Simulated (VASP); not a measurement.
# PtS2 in VASP: single point with PBE+D3(BJ)+U

Aim: the single point of PtS2 with PBE+D3(BJ)+U.

Everything below comes from runs of VASP 6.6.1. Logs are shortened: lines on timing, memory, paths and dates and some standing lists are left out, and cuts for length are marked.

### Step 1. The cell of the first run

The cell holds a slab with vacuum, 3 atoms: a = 3.541 Å, b = 3.541 Å, c = 32.000 Å, α = 90.00°, β = 90.00°, γ = 120.00°.

### Step 2. Single point, PBE+D3(BJ)+U

Input file INCAR:

```
PREC = Accurate
ENCUT = 430
EDIFF = 1E-6
ISMEAR = 0
SIGMA = 0.02
LREAL = F
LASPH = T
NELM = 200
ALGO = Normal
ISIF = 2
LWAVE = F
LCHARG = F
LMAXMIX = 4
LDAU = T
LDAUTYPE = 2
LDAUL = 2 -1
LDAUU = 5 0
LDAUJ = 0 0
LDAUPRINT = 1
LDIPOL = T
IDIPOL = 3
DIPOL = 0.5 0.5 0.500
GGA = PE
IVDW = 12
NBANDS = 22
GGA_COMPAT = F
NELMDL = -8
```

Input file KPOINTS:

```
Automatic mesh
0
Gamma
  9 9 1
```

Input file POSCAR:

```
PtS2
1.0
    3.5413052833      0.0000000000      0.0000000000
   -1.7706526417      3.0668603379      0.0000000000
    0.0000000000      0.0000000000     32.0000000000
Pt S
1 2
Direct
    0.0000000000      0.0000000000      0.5000000000
    0.3333333333      0.6666666667      0.5388105915
    0.6666666667      0.3333333333      0.4611894085
```

Potentials or basis: VASP PAW PBE potentials, release 64 (Pt_sv_GW, S).

Run with:

```
cat potpaw_PBE.64/Pt_sv_GW/POTCAR potpaw_PBE.64/S/POTCAR > POTCAR
mpirun -np 1 vasp_std > vasp.out
```

OUTCAR:

```text
PREC = Accurate
   ENCUT = 430
   EDIFF = 1E-6
   ISMEAR = 0
   LREAL = F
   LASPH = T
   NELM = 200
   ISIF = 2
   GGA = PE
   IVDW = 12
   NELMDL = -8
 IVDW          = 12

 ion  position               nearest neighbor table
   1  0.000  0.000  0.500-   2 2.39   3 2.39   3 2.39   2 2.39   3 2.39   2 2.39
   2  0.333  0.667  0.539-   1 2.39   1 2.39   1 2.39
   3  0.667  0.333  0.461-   1 2.39   1 2.39   1 2.39

  LATTYP: Found a hexagonal cell.
 ALAT       =     3.5413052833
 C/A-ratio  =     9.0362161520

  Lattice vectors:

 A1 = (   3.5413052833,   0.0000000000,   0.0000000000)
 A2 = (  -1.7706526417,   3.0668603379,   0.0000000000)
 A3 = (   0.0000000000,   0.0000000000,  32.0000000000)

Analysis of symmetry for initial positions (statically):
=====================================================================
 Subroutine PRICEL returns:
 Original cell was already a primitive cell.

 Routine SETGRP: Setting up the symmetry group for a
 hexagonal supercell.

 Subroutine GETGRP returns: Found 12 space group operations
 (whereof 12 operations were pure point group operations)
 out of a pool of 24 trial point group operations.

The static configuration has the point symmetry D_3d.

Analysis of symmetry for dynamics (positions and initial velocities):
=====================================================================
 Subroutine PRICEL returns:
 Original cell was already a primitive cell.

 Routine SETGRP: Setting up the symmetry group for a
 hexagonal supercell.

 Subroutine GETGRP returns: Found 12 space group operations
 (whereof 12 operations were pure point group operations)
 out of a pool of 24 trial point group operations.

The dynamic configuration has the point symmetry D_3d.

 Subroutine INISYM returns: Found 12 space group operations
 (whereof 12 operations are pure point group operations),
 and found     1 'primitive' translations

----------------------------------------------------------------------------------------

                                     Primitive cell

  volume of cell :     347.5420

  direct lattice vectors                    reciprocal lattice vectors
     3.541305283  0.000000000  0.000000000     0.282381755  0.163033182  0.000000000
    -1.770652642  3.066860338  0.000000000     0.000000000  0.326066364  0.000000000
     0.000000000  0.000000000 32.000000000     0.000000000  0.000000000  0.031250000

  length of vectors
     3.541305283  3.541305283 32.000000000     0.326066364  0.326066364  0.031250000

  position of ions in fractional coordinates (direct lattice)
     0.000000000  0.000000000  0.500000000
     0.333333333  0.666666667  0.538810592
     0.666666667  0.333333333  0.461189408

  ion indices of the primitive-cell ions
   primitive index   ion index
                 1           1
                 2           2
                 3           3

----------------------------------------------------------------------------------------

 KPOINTS: Automatic mesh

Automatic generation of k-mesh.
 Grid dimensions read from file:
 generate k-points for:    9    9    1

 Generating k-lattice:

  Cartesian coordinates                     Fractional coordinates (reciprocal lattice)
     0.031375751  0.018114798  0.000000000     0.111111111  0.000000000  0.000000000
     0.000000000  0.036229596  0.000000000     0.000000000  0.111111111  0.000000000
     0.000000000  0.000000000  0.031250000     0.000000000  0.000000000  1.000000000

  Length of vectors
     0.036229596  0.036229596  0.031250000

  Shift w.r.t. Gamma in fractional coordinates (k-lattice)
[... 32 lines left out ...]
   ICHARG =      2    charge: 1-file 2-atom 10-const
   ISPIN  =      1    spin polarized calculation?
   LNONCOLLINEAR =      F non collinear calculations
   LSORBIT =      F    spin-orbit coupling
   LASPH  =      T    aspherical Exc in radial PAW
   ENCUT  =  430.0 eV  31.60 Ry    5.62 a.u.   5.99  5.99 54.11*2*pi/ulx,y,z
   NELM   =    200;   NELMIN=  2; NELMDL= -8     # of ELM steps
   EDIFF  = 0.1E-05   stopping-criterion for ELM
   LREAL  =      F    real-space projection
   EDIFFG = 0.1E-04   stopping-criterion for IOM
   NSW    =      0    number of steps for IOM
   IBRION =     -1    ionic relax: 0-MD 1-quasi-New 2-CG
   NFREE  =      0    steps in history (QN), initial steepest desc. (CG)
   ISIF   =      2    stress and relaxation
   ISYM   =      2    0-nonsym 1-usesym 2-fastsym
   POTIM  = 0.5000    time-step for ionic-motion
   TEBEG  =    0.0;   TEEND  =   0.0 temperature during run
   PSTRESS=    0.0 pullay stress
   NELECT =      30.0000    total number of electrons
   NUPDOWN=      -1.0000    fix difference up-down
   EMIN   =  10.00;   EMAX   =-10.00  energy-range for DOS
   EFERMI =   0.00;   METHOD = LEGACY
   ISMEAR =     0;   SIGMA  =   0.02  broadening in eV -4-tet -1-fermi 0-gaus
   EFERMI_NEDOS =   21; number of points for ismear=-14 and -15
   IALGO  =     38    algorithm
   IMIX   =      4    mixing-type and parameters
     AMIX     =   0.40;   BMIX     =  1.00
     AMIX_MAG =   1.60;   BMIX_MAG =  1.00
  volume/ion in A,a.u.               =     115.85       781.78
  Fermi-wavevector in a.u.,A,eV,Ry     =   0.723513  1.367241  7.122249  0.523471
  Thomas-Fermi vector in A             =   1.813748
   LORBIT       =      0    0 simple, 1 ext, 2 COOP (PROOUT), +10 PAW based schemes
 LDA+U is selected, type is set to LDAUTYPE =  2
   angular momentum for each species LDAUL =     2   -1
   U (eV)           for each species LDAUU =   5.0  0.0
   J (eV)           for each species LDAUJ =   0.0  0.0
   GGA     = PE    functional components
   LHFCALC =     F    Hartree Fock is set to
   AEXX    =    0.0000 exact exchange contribution
   IVDW    =    12    specifies the selected vdW correction
   LEPSILON=     F    determine dielectric tensor
   LRPA    =     F    only Hartree local field effects (RPA)
 non-spin polarized calculation
 Gauss-broadening in eV      SIGMA  =   0.02
  energy-cutoff  :      430.00
  volume of cell :      347.54
 maximum number of plane-waves:      7098
 NGX is ok and might be reduce to    24
   NGX = 11   NGY = 11   NGZ =109

 dipolmoment           0.000000      0.000000      0.000000 electrons x Angstroem

atom =   1  type =  1  l = 2

 onsite density matrix

spin component  1

  0.7960  0.0000  0.0000  0.1585  0.0000
  0.0000  0.7062  0.0000 -0.0000  0.1585
  0.0000  0.0000  0.9188  0.0000  0.0000
  0.1585 -0.0000  0.0000  0.7062 -0.0000
  0.0000  0.1585  0.0000 -0.0000  0.7960

spin component  2

  0.7960  0.0000  0.0000  0.1585  0.0000
  0.0000  0.7062  0.0000 -0.0000  0.1585
  0.0000  0.0000  0.9188  0.0000  0.0000
  0.1585 -0.0000  0.0000  0.7062 -0.0000
  0.0000  0.1585  0.0000 -0.0000  0.7960

 occupancies and eigenvectors

  o =  0.5863  v =  0.4518 -0.5284 -0.0000 -0.5975  0.3996  0.0000  0.0000  0.0000  0.0000  0.0000      0.0000  0.0000  0.0000  0.0000  0.0000  0.0000  0.0000  0.0000  0.0000  0.0000
  o =  0.5863  v =  0.0000  0.0000  0.0000  0.0000  0.0000  0.4518 -0.5284 -0.0000 -0.5975  0.3996      0.0000  0.0000  0.0000  0.0000  0.0000  0.0000  0.0000  0.0000  0.0000  0.0000
  o =  0.5863  v = -0.3996 -0.5975  0.0000  0.5284  0.4518  0.0000  0.0000  0.0000  0.0000  0.0000      0.0000  0.0000  0.0000  0.0000  0.0000  0.0000  0.0000  0.0000  0.0000  0.0000
  o =  0.5863  v =  0.0000  0.0000  0.0000  0.0000  0.0000 -0.3996 -0.5975  0.0000  0.5284  0.4518      0.0000  0.0000  0.0000  0.0000  0.0000  0.0000  0.0000  0.0000  0.0000  0.0000
  o =  0.9158  v =  0.0000  0.0000  0.0000  0.0000  0.0000 -0.5975 -0.3996  0.0000 -0.4518 -0.5284      0.0000  0.0000  0.0000  0.0000  0.0000  0.0000  0.0000  0.0000  0.0000  0.0000
  o =  0.9158  v = -0.5975 -0.3996  0.0000 -0.4518 -0.5284  0.0000  0.0000  0.0000  0.0000  0.0000      0.0000  0.0000  0.0000  0.0000  0.0000  0.0000  0.0000  0.0000  0.0000  0.0000
  o =  0.9158  v =  0.0000  0.0000  0.0000  0.0000  0.0000 -0.5284  0.4518  0.0000 -0.3996  0.5975      0.0000  0.0000  0.0000  0.0000  0.0000  0.0000  0.0000  0.0000  0.0000  0.0000
  o =  0.9158  v = -0.5284  0.4518  0.0000 -0.3996  0.5975  0.0000  0.0000  0.0000  0.0000  0.0000      0.0000  0.0000  0.0000  0.0000  0.0000  0.0000  0.0000  0.0000  0.0000  0.0000
  o =  0.9188  v =  0.0000  0.0000  1.0000  0.0000  0.0000  0.0000  0.0000  0.0000  0.0000  0.0000      0.0000  0.0000  0.0000  0.0000  0.0000  0.0000  0.0000  0.0000  0.0000  0.0000
  o =  0.9188  v =  0.0000  0.0000  0.0000  0.0000  0.0000  0.0000  0.0000  1.0000  0.0000  0.0000      0.0000  0.0000  0.0000  0.0000  0.0000  0.0000  0.0000  0.0000  0.0000  0.0000

 number of electron      29.9999996 magnetization

 dipolmoment           0.000000      0.000000     -0.000000 electrons x Angstroem

 Free energy of the ion-electron system (eV)
  ---------------------------------------------------
  ext. energy  EPLUGINS =         0.00000000
  ---------------------------------------------------
  free energy    TOTEN  =       -11.41008999 eV

  energy without entropy =      -11.41008999  energy(sigma->0) =      -11.41008999

 E-fermi :  -4.4952     XC(G=0):  -2.0946

 val. band max:       -4.6276587067   @ k =   0.0000   0.0000   0.0000
 cond. band min:      -2.6025439483   @ k =   0.2222  -0.0000   0.0000
 fundamental gap:      2.0251147585
 Fermi energy:        -4.4951895683

 k-point     1 :       0.0000    0.0000    0.0000
  band No.  band energies     occupation
      1    -102.1490      2.00000
      2     -56.6377      2.00000
      3     -56.6377      2.00000
      4     -56.5357      2.00000
      5     -18.4154      2.00000
      6     -16.2303      2.00000
[... 289 lines left out ...]
     21       5.0442      0.00000
     22       5.1082      0.00000

------------------------ aborting loop because EDIFF is reached ----------------------------------------

 vacuum level on the upper side and lower side of the slab       (xc-potential included)        -0.006        -0.006

 Edisp (eV)   -0.82765

 E8    (eV) :    -0.3565

  FORCE on cell =-STRESS in cart. coord.  units (eV):
  Direction    XX          YY          ZZ          XY          YZ          ZX
  --------------------------------------------------------------------------------------
  -------------------------------------------------------------------------------------
  Total      -0.60938    -0.60938     0.07291     0.00000    -0.00000    -0.00000
  in kB      -2.80927    -2.80927     0.33611     0.00000    -0.00000    -0.00000
  external pressure =       -1.76 kB  Pullay stress =        0.00 kB

 VOLUME and BASIS-vectors are now :
 -----------------------------------------------------------------------------
  energy-cutoff  :      430.00
  volume of cell :      347.54
      direct lattice vectors                 reciprocal lattice vectors
     3.541305283  0.000000000  0.000000000     0.282381755  0.163033182  0.000000000
    -1.770652642  3.066860338  0.000000000     0.000000000  0.326066364  0.000000000
     0.000000000  0.000000000 32.000000000     0.000000000  0.000000000  0.031250000

 POSITION                                       TOTAL-FORCE (eV/Angst)
 -----------------------------------------------------------------------------------
      0.00000      0.00000     16.00000         0.000000      0.000000      0.000000
     -0.00000      2.04457     17.24194        -0.000000      0.000000      0.098008
      1.77065      1.02229     14.75806         0.000000     -0.000000     -0.098008
 -----------------------------------------------------------------------------------
    total drift:                                0.000000     -0.000000      0.000000

  FREE ENERGIE OF THE ION-ELECTRON SYSTEM (eV)
  ---------------------------------------------------
  free  energy   TOTEN  =       -12.2377425320 eV

  energy  without entropy=      -12.2377425320  energy(sigma->0) =      -12.23774253

 vacuum level on the upper side and lower side of the slab         1.888         1.888
```

Run time: 2.6 min. Hardware: 1 thread of AMD EPYC 7R43 (Zen 3), shared host; peak memory 0.33 GiB.

Results:

- Free energy: -12.2377 eV
- Largest force: 0.098 eV/Å
- Band gap on the k mesh: 2.03 eV (least direct gap 2.08 eV)
- Dispersion energy per atom: -0.276 eV

Forces on the atoms (eV/Å):
```
Pt   0.000  0.000  0.000
S    0.000  0.000  0.098
S    0.000  0.000 -0.098
```

Eigenvalues of the final occupation matrices:
| site | spin | trace | eigenvalues |
| --- | --- | --- | --- |
| site 1 d | 1 | 3.92 | 0.59 0.59 0.92 0.92 0.92 |
| site 1 d | 2 | 3.92 | 0.59 0.59 0.92 0.92 0.92 |

Caveat: spin-orbit coupling is left out, which moves the levels of the heavy elements.
